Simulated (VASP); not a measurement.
Input of a VASP 6.6.1 run:

The input INCAR:

```
SYSTEM = Cs2W3SeO12
PREC = Accurate ; ENCUT = 520
EDIFF = 1E-6 ; ISMEAR = 0
SIGMA = 0.02 ; LREAL = Auto
LASPH = .True. ; NELM = 60
ALGO = Normal ; ISIF = 2
LWAVE = .False. ; LCHARG = .False.
GGA = PE ; NBANDS = 162
LUSENCCL = .False.
```

File KPOINTS:

```
regular mesh
0
Gamma
  6 6 2
  0 0 0
```

POSCAR

```
Cs2W3SeO12
1.0
    7.3364235819      0.0000000000      0.0000000000
   -3.6682117910      6.3535291948      0.0000000000
    0.0000000000      0.0000000000     13.2123392820
Cs W Se O
4 6 2 24
Direct
    0.6666666667      0.3333333333      0.2204271359
    0.3333333333      0.6666666667      0.0946323834
    0.3333333333      0.6666666667      0.7204271359
    0.6666666667      0.3333333333      0.5946323834
    0.8119721793      0.6615652665      0.8947585305
    0.1504069128      0.8119721793      0.3947585305
    0.1880278207      0.3384347335      0.3947585305
    0.6615652665      0.8495930872      0.3947585305
    0.8495930872      0.1880278207      0.8947585305
    0.3384347335      0.1504069128      0.8947585305
    0.0000000000      0.0000000000      0.6781859566
    0.0000000000      0.0000000000      0.1781859566
    0.8770705751      0.1265651219      0.7324255490
    0.7505054533      0.8770705751      0.2324255490
    0.1265651219      0.2494945467      0.2324255490
    0.8734348781      0.7505054533      0.7324255490
    0.2494945467      0.1229294249      0.7324255490
    0.1229294249      0.8734348781      0.2324255490
    0.9102770465      0.4588642500      0.8554678516
    0.4514127965      0.9102770465      0.3554678516
    0.4588642500      0.5485872035      0.3554678516
    0.5411357500      0.4514127965      0.8554678516
    0.5485872035      0.0897229535      0.8554678516
    0.0897229535      0.5411357500      0.3554678516
    0.8724306200      0.7524277333      0.4015996352
    0.1200028867      0.8724306200      0.9015996352
    0.7524277333      0.8799971133      0.9015996352
    0.2475722667      0.1200028867      0.4015996352
    0.8799971133      0.1275693800      0.4015996352
    0.1275693800      0.2475722667      0.9015996352
    0.1907081503      0.7970210913      0.5235999416
    0.3936870591      0.1907081503      0.0235999416
    0.7970210913      0.6063129409      0.0235999416
    0.2029789087      0.3936870591      0.5235999416
    0.6063129409      0.8092918497      0.5235999416
    0.8092918497      0.2029789087      0.0235999416
```

Potentials or basis: VASP PAW PBE potentials, release 64 (Cs_sv, W_sv, Se, O).

Run with:

```console
$ cat potpaw_PBE.64/Cs_sv/POTCAR potpaw_PBE.64/W_sv/POTCAR potpaw_PBE.64/Se/POTCAR potpaw_PBE.64/O/POTCAR > POTCAR
$ mpirun -np 1 vasp_std > vasp.out
```

Problem. What does it give for the largest force?

Solution. 0.495 eV/Å.

Problem. What does it give for the band gap on the k mesh?

Solution. 2.77 eV.

Stress tensor (GPa, compression positive):
```
1.05 0.00 0.00
0.00 1.05 0.00
0.00 0.00 1.39
```

Caveat: spin-orbit coupling is left out, which moves the levels of the heavy elements. A k mesh can miss the band edges.

Cost: the PBE single point behind this (36 atoms in its input) took 11 min on one NVIDIA H100 GPU, with one MPI rank of Intel Xeon Platinum 8481C (Sapphire Rapids). The host and GPU were shared, so the time is rough.
